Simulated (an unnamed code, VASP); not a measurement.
Two plane-wave programs on Ag2GeS2

```
Ag Ge S
1.0
    -1.71416    1.71416    8.12855
     1.71416   -1.71416    8.12855
     1.71416    1.71416   -8.12855
Ag Ge S
2 1 2
Direct
  0.59427 0.59427 0.00000
  0.40573 0.40573 0.00000
  0.00000 0.00000 0.00000
  0.25000 0.75000 0.50000
  0.75000 0.25000 0.50000
```

Alike in both runs: functional PBE; k mesh 6 × 6 × 6; occupations gaussian, width 0.1 eV; no spin polarisation.

The unnamed code relaxed the structure, and its values are those at the end. VASP's run is a single point on that final structure, the one shown.

```csv
,VASP,unnamed code
version,VASP 6.6.1,unnamed code
potentials or method,"VASP PAW PBE potentials, release 64 (Ag, Ge_d, S)","scalar-relativistic, plane waves, PAW"
plane-wave cutoff (eV),520,420
valence electrons in the cell,48,64
```

The unnamed code gave:

| Property | Result |
| --- | --- |
| gap on the k mesh at the Fermi level (eV) | none |
| pressure (GPa) | 0.0 |
| rms of the force components (eV/Å) | 0.009 |

Estimate VASP's values.

gap on the k mesh at the Fermi level (eV): none; pressure (GPa): -0.1; rms of the force components (eV/Å): 0.007.

A gap of «none» marks a metal or a gap that the smearing closes. VASP's potentials hold 48 valence electrons a cell and the unnamed code's 64, so a difference there can come from the potentials and not from the codes.

The k mesh is coarse, so the values compare programs but aren't converged.

Time and hardware:

- unnamed code: 146 s of wall time on 1 thread of an Intel Xeon Platinum 8259CL (Skylake/Cascade Lake), started by `dft run input.yaml --threads 1 --pin off --max-ram 2560MiB --backend cpu --events-out ev --progress --plain --runs-dir out`.

Each time is that of a single run on a shared host, so it is rough. The unnamed code's time covers its whole relaxation, of 22 steps. The unnamed code was a development build. These times show the scale of the cost.
